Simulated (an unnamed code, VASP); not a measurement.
**LiH: VASP beside the unnamed code**

The input POSCAR:

```
LiH
1.0
    0.0000000000      1.9984726927      1.9984726927
    1.9984726927      0.0000000000      1.9984726927
    1.9984726927      1.9984726927      0.0000000000
Li H
1 1
Direct
    0.0000000000      0.0000000000      0.0000000000
    0.5000000000      0.5000000000      0.5000000000
```

File INCAR.step1:

```
PREC = Accurate
ENCUT = 520
EDIFF = 1E-5
ISMEAR = 0
SIGMA = 0.01
LREAL = F
LASPH = T
NELM = 60
ALGO = Normal
ISIF = 2
LWAVE = T
NBANDS = 9
GGA = PE
```

Contents of INCAR.step2:

```
PREC = Accurate
ENCUT = 520
EDIFF = 1E-6
ISMEAR = 0
SIGMA = 0.01
LREAL = F
LASPH = T
NELM = 60
ALGO = Normal
ISIF = 2
LWAVE = F
LCHARG = T
GGA = PE
LHFCALC = T
HFSCREEN = 0.2079
PRECFOCK = Normal
LELF = T
LVHAR = T
NBANDS = 9
ISTART = 1
```

KPOINTS

```
Automatic mesh
0
Gamma
  8 8 8
```

Input for the unnamed code:

```yaml
crystal:
  lattice:
    - [0.0, 1.9984726927, 1.9984726927]
    - [1.9984726927, 0.0, 1.9984726927]
    - [1.9984726927, 1.9984726927, 0.0]
  atoms:
    - { symbol: Li, position: [0.0, 0.0, 0.0] }
    - { symbol: H, position: [0.5, 0.5, 0.5] }
kpoints:
  mp_grid: { grid: [8, 8, 8] }
  band_path:
    path:
      - [0.0, 0.0, 0.0]
      - [0.5, 0.0, 0.5]
      - [0.625, 0.25, 0.625]
      - [0.375, 0.375, 0.75]
      - [0.5, 0.5, 0.5]
      - [0.5, 0.25, 0.75]
      - [0.0, 0.5, 0.5]
    npoints: 1
hamiltonian:
  xc: hse06
scf:
  occupations: { method: fixed }
  n_extra_bands: 4
output:
  forces: true
  stress: true
  eigenvalues: true
```

Alike in both runs: task single point; functional HSE06; k mesh 8 × 8 × 8; no spin polarisation.

|  | VASP | unnamed code |
| --- | --- | --- |
| version | VASP 6.6.1 | unnamed code |
| potentials or method | VASP PAW PBE potentials, release 64 (Li_sv, H) | plane waves, PAW |
| plane-wave cutoff (eV) | 520 | 420 |
| occupations | gaussian, width 0.01 eV | fixed |
| valence electrons in the cell | 4 | 4 |

The unnamed code gave:

```
gap on the k mesh at the Fermi level (eV) : 3.97
```

Which values does VASP return?

gap on the k mesh at the Fermi level (eV): 3.96.

The unnamed code's warnings: stress exchange threshold loose, stress scf threshold loose.

Noted on VASP's run: the cutoff is under 1.25 times that of the potentials, so the pressure is a little rough.

Cost of the runs:

|  | VASP | unnamed code |
| --- | --- | --- |
| wall time | not given | 10 s |
| run on | 1 core | 4 threads |
| processor | Intel Xeon Platinum 8259CL (Skylake/Cascade Lake) | Intel Xeon Platinum 8375C (Ice Lake) |
| launch command | `mpirun -np 1 vasp_std > vasp.out` | `dft run input.yaml --threads 4 --pin off --max-ram 5529MiB --backend cpu --events-out ev --progress --plain --runs-dir out` |

Each run was timed once on a host shared with other jobs, which can slow it. A time includes anything else that the run computed. The unnamed code was a development build. These times show the scale of the cost.
